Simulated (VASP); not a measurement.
# Ti (C2/c) in VASP: further runs, part 2 of 2

VASP 6.6.1.

**4. Single point, PBEsol (16.07 Å³/atom)**

This run uses another cell than the first one, of 16.07 Å³/atom.

INCAR reads:

```
PREC = Accurate ; ENCUT = 520
EDIFF = 1E-6 ; ISMEAR = -1
SIGMA = 0.1 ; LREAL = F
LASPH = T ; NELM = 100
ALGO = Normal ; ISIF = 2
LWAVE = F ; LCHARG = T
GGA = PS ; LELF = T
LVHAR = T ; NBANDS = 19
```

KPOINTS reads:

```
regular mesh
0
Gamma
  16 16 8
```

POSCAR reads:

```
Ti
1.0
   -1.9257734616      1.5800588176      1.4098508509
    1.5800588176     -1.9257734616      1.4098508509
    3.5027326240      3.5027326240     -2.0430278544
Ti
2
Direct
    0.9584060301      0.0415939699      0.0000000000
    0.7915939699      0.2084060301      0.5000000000
```

Potentials or basis: VASP PAW PBE potentials, release 64 (Ti_sv).

On the command line:

```
> cat potpaw_PBE.64/Ti_sv/POTCAR > POTCAR
> mpirun -np 1 vasp_std > vasp.out
```

OUTCAR:

```text
PREC = Accurate
   ENCUT = 520
   EDIFF = 1E-6
   ISMEAR = -1
   LREAL = F
   LASPH = T
   NELM = 100
   ISIF = 2
   GGA = PS

 ion  position               nearest neighbor table
   1  0.958  0.042  0.000-   2 2.80   2 2.80   2 2.80   2 2.80   2 2.81   2 2.81
   2  0.792  0.208  0.500-   1 2.80   1 2.80   1 2.80   1 2.80   1 2.81   1 2.81

  Warning from LATTYP: Got some problem with cell dimensions!
  Tried to take original basis but could not verify dimensions!
  LATTYP: Found a base centered monoclinic cell.
 ALAT       =     2.8617747845
 B/A-ratio  =     1.7324897764
 C/A-ratio  =     1.5835448823
 COS(beta)  =    -0.0005500779

  Lattice vectors:

 A1 = (   1.9257734616,  -1.5800588176,  -1.4098508509)
 A2 = (  -1.5800588176,   1.9257734616,  -1.4098508509)
 A3 = (   3.1570179800,   3.1570179800,   0.7766738474)

Analysis of symmetry for initial positions (statically):
=====================================================================
 Subroutine PRICEL returns:
 Original cell was already a primitive cell.

 Routine SETGRP: Setting up the symmetry group for a
 base centered monoclinic supercell.

 Subroutine GETGRP returns: Found  4 space group operations
 (whereof  2 operations were pure point group operations)
 out of a pool of  4 trial point group operations.

The static configuration has the point symmetry C_2 .
 The point group associated with its full space group is C_2h.

Analysis of symmetry for dynamics (positions and initial velocities):
=====================================================================
 Subroutine PRICEL returns:
 Original cell was already a primitive cell.

 Routine SETGRP: Setting up the symmetry group for a
 base centered monoclinic supercell.

 Subroutine GETGRP returns: Found  4 space group operations
 (whereof  2 operations were pure point group operations)
 out of a pool of  4 trial point group operations.

The dynamic configuration has the point symmetry C_2 .
 The point group associated with its full space group is C_2h.

 Subroutine INISYM returns: Found  4 space group operations
 (whereof  2 operations are pure point group operations),
 and found     1 'primitive' translations

----------------------------------------------------------------------------------------

                                     Primitive cell

  volume of cell :      32.1497

  direct lattice vectors                    reciprocal lattice vectors
    -1.925773462  1.580058818  1.409850851    -0.031226442  0.254012531  0.381962536
     1.580058818 -1.925773462  1.409850851     0.254012531 -0.031226442  0.381962536
     3.502732624  3.502732624 -2.043027854     0.153740027  0.153740027  0.037699150

  length of vectors
     2.862318765  2.862318765  5.358379838     0.459774766  0.459774766  0.220665397

  position of ions in fractional coordinates (direct lattice)
     0.958406030  0.041593970  1.000000000
     0.791593970  0.208406030  0.500000000

  ion indices of the primitive-cell ions
   primitive index   ion index
                 1           1
                 2           2

----------------------------------------------------------------------------------------

 KPOINTS: regular mesh

Automatic generation of k-mesh.
 Grid dimensions read from file:
 generate k-points for:   16   16    8

 Generating k-lattice:

  Cartesian coordinates                     Fractional coordinates (reciprocal lattice)
    -0.001951653  0.015875783  0.023872659     0.062500000 -0.000000000  0.000000000
     0.015875783 -0.001951653  0.023872659    -0.000000000  0.062500000  0.000000000
     0.019217503  0.019217503  0.004712394    -0.000000000 -0.000000000  0.125000000

  Length of vectors
     0.028735923  0.028735923  0.027583175

  Shift w.r.t. Gamma in fractional coordinates (k-lattice)
     0.000000000  0.000000000  0.000000000

 Subroutine IBZKPT returns following result:
 ===========================================

 Found    554 irreducible k-points:

 Following reciprocal coordinates:
            Coordinates               Weight
  0.000000  0.000000  0.000000      1.000000
  0.062500  0.000000  0.000000      4.000000
  0.125000  0.000000  0.000000      4.000000
  0.187500  0.000000  0.000000      4.000000
  0.250000  0.000000  0.000000      4.000000
  0.312500  0.000000 -0.000000      4.000000
[... 16 lines left out ...]
 -0.125000  0.062500 -0.000000      4.000000
 -0.062500  0.062500  0.000000      2.000000
 [... further k-points ...]
   k-points           NKPTS =    554   k-points in BZ     NKDIM =    554   number of bands    NBANDS=     19
   number of dos      NEDOS =    301   number of ions     NIONS =      2
   total plane-waves  NPLWV =  23040
   dimension x,y,z NGX =    24 NGY =   24 NGZ =   40
   dimension x,y,z NGXF=    48 NGYF=   48 NGZF=   80
   ions per type =               2
   NGX,Y,Z   is equivalent  to a cutoff of  13.94, 13.94, 12.41 a.u.
   NGXF,Y,Z  is equivalent  to a cutoff of  27.88, 27.88, 24.82 a.u.
 SYSTEM =  unknown system
   PREC   = accura    normal or accurate (medium, high low for compatibility)
   ISTART =      0    job   : 0-new  1-cont  2-samecut
   ICHARG =      2    charge: 1-file 2-atom 10-const
   ISPIN  =      1    spin polarized calculation?
   LNONCOLLINEAR =      F non collinear calculations
   LSORBIT =      F    spin-orbit coupling
   LASPH  =      T    aspherical Exc in radial PAW
   ENCUT  =  520.0 eV  38.22 Ry    6.18 a.u.   5.32  5.32  9.96*2*pi/ulx,y,z
   NELM   =    100;   NELMIN=  2; NELMDL= -5     # of ELM steps
   EDIFF  = 0.1E-05   stopping-criterion for ELM
   LREAL  =      F    real-space projection
   EDIFFG = 0.1E-04   stopping-criterion for IOM
   NSW    =      0    number of steps for IOM
   IBRION =     -1    ionic relax: 0-MD 1-quasi-New 2-CG
   NFREE  =      0    steps in history (QN), initial steepest desc. (CG)
   ISIF   =      2    stress and relaxation
   ISYM   =      2    0-nonsym 1-usesym 2-fastsym
   POTIM  = 0.5000    time-step for ionic-motion
   TEBEG  =    0.0;   TEEND  =   0.0 temperature during run
   PSTRESS=    0.0 pullay stress
   NELECT =      24.0000    total number of electrons
   NUPDOWN=      -1.0000    fix difference up-down
   EMIN   =  10.00;   EMAX   =-10.00  energy-range for DOS
   EFERMI =   0.00;   METHOD = LEGACY
   ISMEAR =    -1;   SIGMA  =   0.10  broadening in eV -4-tet -1-fermi 0-gaus
   EFERMI_NEDOS =   21; number of points for ismear=-14 and -15
   IALGO  =     38    algorithm
   IMIX   =      4    mixing-type and parameters
     AMIX     =   0.40;   BMIX     =  1.00
     AMIX_MAG =   1.60;   BMIX_MAG =  1.00
  volume/ion in A,a.u.               =      16.07       108.48
  Fermi-wavevector in a.u.,A,eV,Ry     =   1.485090  2.806413 30.007547  2.205493
  Thomas-Fermi vector in A             =   2.598545
   LORBIT       =      0    0 simple, 1 ext, 2 COOP (PROOUT), +10 PAW based schemes
   GGA     = PS    functional components
   LHFCALC =     F    Hartree Fock is set to
   AEXX    =    0.0000 exact exchange contribution
   IVDW    =     0    specifies the selected vdW correction
   LEPSILON=     F    determine dielectric tensor
   LRPA    =     F    only Hartree local field effects (RPA)
 non-spin polarized calculation
  energy-cutoff  :      520.00
  volume of cell :       32.15
 maximum number of plane-waves:       888
 NGX is ok and might be reduce to    24

 number of electron      24.0000005 magnetization

 Free energy of the ion-electron system (eV)
  ---------------------------------------------------
  ext. energy  EPLUGINS =         0.00000000
  ---------------------------------------------------
  free energy    TOTEN  =       -16.69519071 eV

  energy without entropy =      -16.62411260  energy(sigma->0) =      -16.65965165

 E-fermi :   9.0268     XC(G=0): -12.0100

 val. band max:        9.0232377144   @ k =  -0.1250   0.1250   0.1250
 cond. band min:       9.0290144161   @ k =   0.1875   0.0000   0.5000
 fundamental gap:      0.0057767017
 Fermi energy:         9.0267861402

 k-point     1 :       0.0000    0.0000    0.0000
  band No.  band energies     occupation
      1     -47.4483      2.00000
      2     -47.2576      2.00000
      3     -24.2328      2.00000
      4     -23.4170      2.00000
      5     -23.4165      2.00000
      6     -23.3114      2.00000
[... 11 lines left out ...]
     18      10.8123      0.00000
     19      12.5222      0.00000
[... 485 lines left out ...]
 k-point    24 :      -0.0625    0.0625    0.0000
  band No.  band energies     occupation
      1     -47.4429      2.00000
      2     -47.2555      2.00000
      3     -24.2216      2.00000
      4     -23.4402      2.00000
      5     -23.4243      2.00000
      6     -23.3160      2.00000
[... 11 lines left out ...]
     18      10.7422      0.00000
     19      12.5610      0.00000

 [... further k-points ...]
[... 5 lines left out ...]
  --------------------------------------------------------------------------------------
  -------------------------------------------------------------------------------------
  Total        0.9850102      0.9850102      0.9722428      0.0129647     -0.0000345     -0.0000345
  in kB       49.0878427     49.0878427     48.4515807      0.6460946     -0.0017216     -0.0017208
  external PRESSURE =      48.8757554 kB  Pullay stress =       0.0000000 kB

 VOLUME and BASIS-vectors are now :
 -----------------------------------------------------------------------------
  energy-cutoff  :      520.00
  volume of cell :       32.15
      direct lattice vectors                 reciprocal lattice vectors
    -1.925773462  1.580058818  1.409850851    -0.031226442  0.254012531  0.381962536
     1.580058818 -1.925773462  1.409850851     0.254012531 -0.031226442  0.381962536
     3.502732624  3.502732624 -2.043027854     0.153740027  0.153740027  0.037699150

 POSITION                                       TOTAL-FORCE (eV/Angst)
 -----------------------------------------------------------------------------------
     -1.77995      1.43424      1.40985         0.000654     -0.000654      0.000000
      0.55623      2.60079      0.38834        -0.000654      0.000654     -0.000000
 -----------------------------------------------------------------------------------
    total drift:                                0.000000     -0.000000      0.000000

  FREE ENERGIE OF THE ION-ELECTRON SYSTEM (eV)
  ---------------------------------------------------
  free  energy   TOTEN  =       -16.6951907075 eV

  energy  without entropy=      -16.6241125957  energy(sigma->0) =      -16.65965165
```

It took 4.9 min on 1 thread of Intel Xeon 6975P-C (Granite Rapids), shared host; peak memory 0.38 GiB.

What came out:

* Free energy: -16.6952 eV
* Pressure: 4.9 GPa
* Band gap on the k mesh: zero (bands 12 and 13 overlap by 1.11 eV)

Caveat: the cell stands under pressure; the PAW data sets were made with another functional, which shifts forces and pressure a little.

**5. Overview**

| cell | gap on the mesh (eV) | pressure (GPa) |
| --- | --- | --- |
| a = 2.780, b = 2.780, c = 5.205 Å, angles 105.5, 105.5, 120.0°, 2 atoms | none | 18.3 |
| a = 2.822, b = 2.822, c = 5.283 Å, angles 105.5, 105.5, 120.0°, 2 atoms | none | 10.9 |
| a = 2.862, b = 2.862, c = 5.358 Å, angles 105.5, 105.5, 120.0°, 2 atoms | none | 4.9 |

Alike in all rows: task single point; level PBEsol; potentials or basis VASP PAW PBE potentials, release 64 (Ti_sv); no spin polarisation; k mesh 16 × 16 × 8; cutoff (eV) 520; smearing fermi-dirac 0.1 eV.

Caveats: the cell stands under pressure; the PAW data sets were made with another functional, which shifts forces and pressure a little.

Absolute energies hang on the potentials; compare differences alone.
